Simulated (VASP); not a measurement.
# BN (P6_3mc) in VASP: single point with r2SCAN

Aim: the single point of BN with r2SCAN.

All numbers are computed with VASP 6.6.1; they aren't measurements. Logs are shortened: lines on timing, memory, paths and dates and some standing lists are left out, and cuts for length are marked.

## (1) The cell of the first run

Symmetry: P6_3mc, No. 186, hexagonal system. Conventional cell: a = 2.544 Å, b = 2.544 Å, c = 4.208 Å, α = 90.00°, β = 90.00°, γ = 120.00°. Within 2.1 Å of B (site symmetry 3m) lie 4 N at 1.56 to 1.58 Å. N (site symmetry 3m) has 4 B at 1.56 to 1.58 Å within 2.1 Å.

## (2) Single point, r2SCAN

File POSCAR:

```
BN
1.0
    2.5439500013      0.0000000000      0.0000000000
   -1.2719750007      2.2031253271      0.0000000000
    0.0000000000      0.0000000000      4.2078153363
B N
2 2
Direct
    0.3333333333      0.6666666667      0.0002034648
    0.6666666667      0.3333333333      0.5002034648
    0.3333333333      0.6666666667      0.3747965352
    0.6666666667      0.3333333333      0.8747965352
```

File INCAR.step1:

```
SYSTEM = BN
ALGO = Normal ; EDIFF = 1E-5
ENCUT = 1460 ; GGA = PE
GGA_COMPAT = .FALSE. ; ISMEAR = 0
LASPH = .TRUE. ; LCHARG = .FALSE.
LREAL = .FALSE. ; LWAVE = .TRUE.
NBANDS = 16 ; NELM = 120
PREC = Accurate ; SIGMA = 0.01
```

File INCAR.step2:

```
SYSTEM = BN
ALGO = Normal ; EDIFF = 1E-6
ENCUT = 1460 ; GGA_COMPAT = .FALSE.
ISIF = 2 ; ISMEAR = 0
ISTART = 1 ; LASPH = .TRUE.
LCHARG = .FALSE. ; LMIXTAU = .TRUE.
LREAL = .FALSE. ; LWAVE = .FALSE.
METAGGA = R2SCAN ; NBANDS = 16
NELM = 120 ; PREC = Accurate
SIGMA = 0.01
```

File KPOINTS:

```
k-points
0
G
  12 12 6
  0 0 0
```

Potentials or basis: VASP PAW PBE potentials, release 64 (B_h, N_h).

Launch:

```bash
$ cat potpaw_PBE.64/B_h/POTCAR potpaw_PBE.64/N_h/POTCAR > POTCAR
$ cp INCAR.step1 INCAR
$ mpirun -np 1 vasp_std > vasp.out
$ cp INCAR.step2 INCAR
$ mpirun -np 1 vasp_std > vasp.out
```

OUTCAR:

```text
SYSTEM = BN
   EDIFF = 1E-6
   ENCUT = 1460
   ISIF = 2
   ISMEAR = 0
   ISTART = 1
   LASPH = .TRUE.
   LREAL = .FALSE.
   METAGGA = R2SCAN
   NELM = 120
   PREC = Accurate

 ion  position               nearest neighbor table
   1  0.333  0.667  0.000-
   2  0.667  0.333  0.500-
   3  0.333  0.667  0.375-
   4  0.667  0.333  0.875-

  LATTYP: Found a hexagonal cell.
 ALAT       =     2.5439500013
 C/A-ratio  =     1.6540479703

  Lattice vectors:

 A1 = (   2.5439500013,   0.0000000000,   0.0000000000)
 A2 = (  -1.2719750007,   2.2031253271,   0.0000000000)
 A3 = (   0.0000000000,   0.0000000000,   4.2078153363)

Analysis of symmetry for initial positions (statically):
=====================================================================
 Subroutine PRICEL returns:
 Original cell was already a primitive cell.

 Routine SETGRP: Setting up the symmetry group for a
 hexagonal supercell.

 Subroutine GETGRP returns: Found 12 space group operations
 (whereof  6 operations were pure point group operations)
 out of a pool of 24 trial point group operations.

The static configuration has the point symmetry C_3v.
 The point group associated with its full space group is C_6v.

Analysis of symmetry for dynamics (positions and initial velocities):
=====================================================================
 Subroutine PRICEL returns:
 Original cell was already a primitive cell.

 Routine SETGRP: Setting up the symmetry group for a
 hexagonal supercell.

 Subroutine GETGRP returns: Found 12 space group operations
 (whereof  6 operations were pure point group operations)
 out of a pool of 24 trial point group operations.

The dynamic configuration has the point symmetry C_3v.
 The point group associated with its full space group is C_6v.

 Subroutine INISYM returns: Found 12 space group operations
 (whereof  6 operations are pure point group operations),
 and found     1 'primitive' translations

----------------------------------------------------------------------------------------

                                     Primitive cell

  volume of cell :      23.5833

  direct lattice vectors                    reciprocal lattice vectors
     2.543950001  0.000000000  0.000000000     0.393089487  0.226950321  0.000000000
    -1.271975001  2.203125327  0.000000000     0.000000000  0.453900642  0.000000000
     0.000000000  0.000000000  4.207815336     0.000000000  0.000000000  0.237653015

  length of vectors
     2.543950001  2.543950001  4.207815336     0.453900642  0.453900642  0.237653015

  position of ions in fractional coordinates (direct lattice)
     0.333333333  0.666666667  0.000203465
     0.666666667  0.333333333  0.500203465
     0.333333333  0.666666667  0.374796535
     0.666666667  0.333333333  0.874796535

  ion indices of the primitive-cell ions
   primitive index   ion index
                 1           1
                 2           2
                 3           3
                 4           4

----------------------------------------------------------------------------------------

 KPOINTS: k-points

Automatic generation of k-mesh.
 Grid dimensions read from file:
 generate k-points for:   12   12    6

 Generating k-lattice:

  Cartesian coordinates                     Fractional coordinates (reciprocal lattice)
     0.032757457  0.018912527  0.000000000     0.083333333  0.000000000  0.000000000
     0.000000000  0.037825053  0.000000000     0.000000000  0.083333333  0.000000000
     0.000000000  0.000000000  0.039608836     0.000000000  0.000000000  0.166666667

  Length of vectors
     0.037825053  0.037825053  0.039608836

  Shift w.r.t. Gamma in fractional coordinates (k-lattice)
     0.000000000  0.000000000  0.000000000

 Subroutine IBZKPT returns following result:
 ===========================================

 Found     76 irreducible k-points:

 Following reciprocal coordinates:
            Coordinates               Weight
  0.000000  0.000000  0.000000      1.000000
  0.083333 -0.000000  0.000000      6.000000
  0.166667  0.000000  0.000000      6.000000
  0.250000 -0.000000  0.000000      6.000000
  0.333333 -0.000000  0.000000      6.000000
  0.416667  0.000000  0.000000      6.000000
[... 16 lines left out ...]
  0.250000 -0.000000  0.166667     12.000000
  0.333333 -0.000000  0.166667     12.000000
 [... further k-points ...]
   k-points           NKPTS =     76   k-points in BZ     NKDIM =     76   number of bands    NBANDS=     16
   number of dos      NEDOS =    301   number of ions     NIONS =      4
   total plane-waves  NPLWV =  55296
   dimension x,y,z NGX =    32 NGY =   32 NGZ =   54
   dimension x,y,z NGXF=    64 NGYF=   64 NGZF=  108
   ions per type =               2   2
   NGX,Y,Z   is equivalent  to a cutoff of  20.91, 20.91, 21.33 a.u.
   NGXF,Y,Z  is equivalent  to a cutoff of  41.82, 41.82, 42.67 a.u.
 SYSTEM =  BN
   PREC   = accura    normal or accurate (medium, high low for compatibility)
   ISTART =      1    job   : 0-new  1-cont  2-samecut
   ICHARG =      0    charge: 1-file 2-atom 10-const
   ISPIN  =      1    spin polarized calculation?
   LNONCOLLINEAR =      F non collinear calculations
   LSORBIT =      F    spin-orbit coupling
   LASPH  =      T    aspherical Exc in radial PAW
   ENCUT  = 1460.0 eV 107.31 Ry   10.36 a.u.   7.93  7.93 13.11*2*pi/ulx,y,z
   NELM   =    120;   NELMIN=  2; NELMDL=  0     # of ELM steps
   EDIFF  = 0.1E-05   stopping-criterion for ELM
   LREAL  =      F    real-space projection
   EDIFFG = 0.1E-04   stopping-criterion for IOM
   NSW    =      0    number of steps for IOM
   IBRION =     -1    ionic relax: 0-MD 1-quasi-New 2-CG
   NFREE  =      0    steps in history (QN), initial steepest desc. (CG)
   ISIF   =      2    stress and relaxation
   ISYM   =      2    0-nonsym 1-usesym 2-fastsym
   POTIM  = 0.5000    time-step for ionic-motion
   TEBEG  =    0.0;   TEEND  =   0.0 temperature during run
   PSTRESS=    0.0 pullay stress
   NELECT =      16.0000    total number of electrons
   NUPDOWN=      -1.0000    fix difference up-down
   EMIN   =  10.00;   EMAX   =-10.00  energy-range for DOS
   EFERMI =   0.00;   METHOD = LEGACY
   ISMEAR =     0;   SIGMA  =   0.01  broadening in eV -4-tet -1-fermi 0-gaus
   EFERMI_NEDOS =   21; number of points for ismear=-14 and -15
   IALGO  =     38    algorithm
   IMIX   =      4    mixing-type and parameters
     AMIX     =   0.40;   BMIX     =  1.00
     AMIX_MAG =   1.60;   BMIX_MAG =  1.00
  volume/ion in A,a.u.               =       5.90        39.79
  Fermi-wavevector in a.u.,A,eV,Ry     =   1.438512  2.718393 28.154745  2.069315
  Thomas-Fermi vector in A             =   2.557470
   LORBIT       =      0    0 simple, 1 ext, 2 COOP (PROOUT), +10 PAW based schemes
   METAGGA = R2SCAN    functional components
   LHFCALC =     F    Hartree Fock is set to
   AEXX    =    0.0000 exact exchange contribution
   IVDW    =     0    specifies the selected vdW correction
   LEPSILON=     F    determine dielectric tensor
   LRPA    =     F    only Hartree local field effects (RPA)
 non-spin polarized calculation
 Gauss-broadening in eV      SIGMA  =   0.01
  energy-cutoff  :     1460.00
  volume of cell :       23.58
 maximum number of plane-waves:      3020
 NGX is ok and might be reduce to    32

 number of electron      16.0000000 magnetization

 Free energy of the ion-electron system (eV)
  ---------------------------------------------------
  ext. energy  EPLUGINS =         0.00000000
  ---------------------------------------------------
  free energy    TOTEN  =       -38.32999051 eV

  energy without entropy =      -38.32999051  energy(sigma->0) =      -38.32999051

 E-fermi :   9.1858     XC(G=0): -13.7556

 val. band max:        9.1105821974   @ k =   0.0000   0.0000   0.0000
 cond. band min:      14.8457180677   @ k =   0.3333   0.3333   0.0000
 fundamental gap:      5.7351358702
 Fermi energy:         9.1858142682

 k-point     1 :       0.0000    0.0000    0.0000
  band No.  band energies     occupation
      1     -12.3739      2.00000
      2      -8.1352      2.00000
      3      -2.2109      2.00000
      4       6.9046      2.00000
      5       6.9046      2.00000
      6       8.8395      2.00000
[... 8 lines left out ...]
     15      21.9005      0.00000
     16      26.5595      0.00000

 k-point     2 :       0.0833   -0.0000    0.0000
  band No.  band energies     occupation
      1     -12.2173      2.00000
      2      -8.0155      2.00000
      3      -2.0553      2.00000
      4       6.1805      2.00000
      5       6.6112      2.00000
      6       8.5061      2.00000
[... 8 lines left out ...]
     15      22.3731      0.00000
     16      26.2850      0.00000

 k-point     3 :       0.1667    0.0000    0.0000
  band No.  band energies     occupation
      1     -11.7526      2.00000
      2      -7.6737      2.00000
      3      -1.5944      2.00000
      4       4.4421      2.00000
      5       5.9216      2.00000
      6       7.0190      2.00000
[... 8 lines left out ...]
     15      23.6070      0.00000
     16      25.4833      0.00000

 k-point     4 :       0.2500   -0.0000    0.0000
  band No.  band energies     occupation
      1     -10.9991      2.00000
      2      -7.1762      2.00000
      3      -0.8508      2.00000
      4       2.3888      2.00000
      5       5.1482      2.00000
      6       5.1614      2.00000
[... 8 lines left out ...]
     15      25.2124      0.00000
     16      25.6333      0.00000
[... 324 lines left out ...]
 k-point    22 :       0.1667    0.0000    0.1667
  band No.  band energies     occupation
      1     -11.5836      2.00000
      2      -8.1964      2.00000
      3      -0.7959      2.00000
      4       4.5943      2.00000
      5       6.0588      2.00000
      6       6.5587      2.00000
[... 8 lines left out ...]
     15      23.2687      0.00000
     16      25.5066      0.00000

 k-point    23 :       0.2500   -0.0000    0.1667
  band No.  band energies     occupation
      1     -10.8356      2.00000
      2      -7.6398      2.00000
      3      -0.2064      2.00000
      4       2.6217      2.00000
      5       4.7109      2.00000
      6       5.2931      2.00000
[... 8 lines left out ...]
     15      24.8495      0.00000
     16      25.7298      0.00000

 k-point    24 :       0.3333   -0.0000    0.1667
  band No.  band energies     occupation
      1      -9.8506      2.00000
      2      -7.0472      2.00000
      3      -0.0642      2.00000
      4       1.4531      2.00000
      5       2.8520      2.00000
      6       4.6461      2.00000
[... 8 lines left out ...]
     15      26.3580      0.00000
     16      26.6155      0.00000

 [... further k-points ...]

------------------------ aborting loop because EDIFF is reached ----------------------------------------

  FORCE on cell =-STRESS in cart. coord.  units (eV):
  Direction    XX          YY          ZZ          XY          YZ          ZX
  --------------------------------------------------------------------------------------
  -------------------------------------------------------------------------------------
  Total       -0.0777822     -0.0777822     -0.0760701      0.0000000      0.0000000     -0.0000000
  in kB       -5.2842843     -5.2842843     -5.1679733      0.0000000      0.0000000     -0.0000000
  external PRESSURE =      -5.2455139 kB  Pullay stress =       0.0000000 kB

 VOLUME and BASIS-vectors are now :
 -----------------------------------------------------------------------------
  energy-cutoff  :     1460.00
  volume of cell :       23.58
      direct lattice vectors                 reciprocal lattice vectors
     2.543950001  0.000000000  0.000000000     0.393089487  0.226950321  0.000000000
    -1.271975001  2.203125327  0.000000000     0.000000000  0.453900642  0.000000000
     0.000000000  0.000000000  4.207815336     0.000000000  0.000000000  0.237653015

 POSITION                                       TOTAL-FORCE (eV/Angst)
 -----------------------------------------------------------------------------------
     -0.00000      1.46875      0.00086         0.000000     -0.000000      0.000878
      1.27198      0.73438      2.10476        -0.000000      0.000000      0.000878
     -0.00000      1.46875      1.57707        -0.000000      0.000000     -0.000878
      1.27198      0.73438      3.68098        -0.000000      0.000000     -0.000878
 -----------------------------------------------------------------------------------
    total drift:                               -0.000000     -0.000000      0.007363

  FREE ENERGIE OF THE ION-ELECTRON SYSTEM (eV)
  ---------------------------------------------------
  free  energy   TOTEN  =       -38.3299905139 eV

  energy  without entropy=      -38.3299905139  energy(sigma->0) =      -38.32999051
```

Run time: 4.4 min. Hardware: 1 thread of Intel Xeon Platinum 8259CL at 2.50GHz (Skylake/Cascade Lake), shared host; peak memory 0.3 GiB.

What came out:

| Property | Result |
| --- | --- |
| Free energy | -38.3300 eV |
| Pressure | -0.5 GPa |
| Band gap on the k mesh | 5.74 eV (least direct gap 9.00 eV) |

Caveat: the structure was generated, so it needn't be the stable form of BN; the PAW data sets were made with another functional, which shifts forces and pressure a little. A k mesh can miss the band edges.
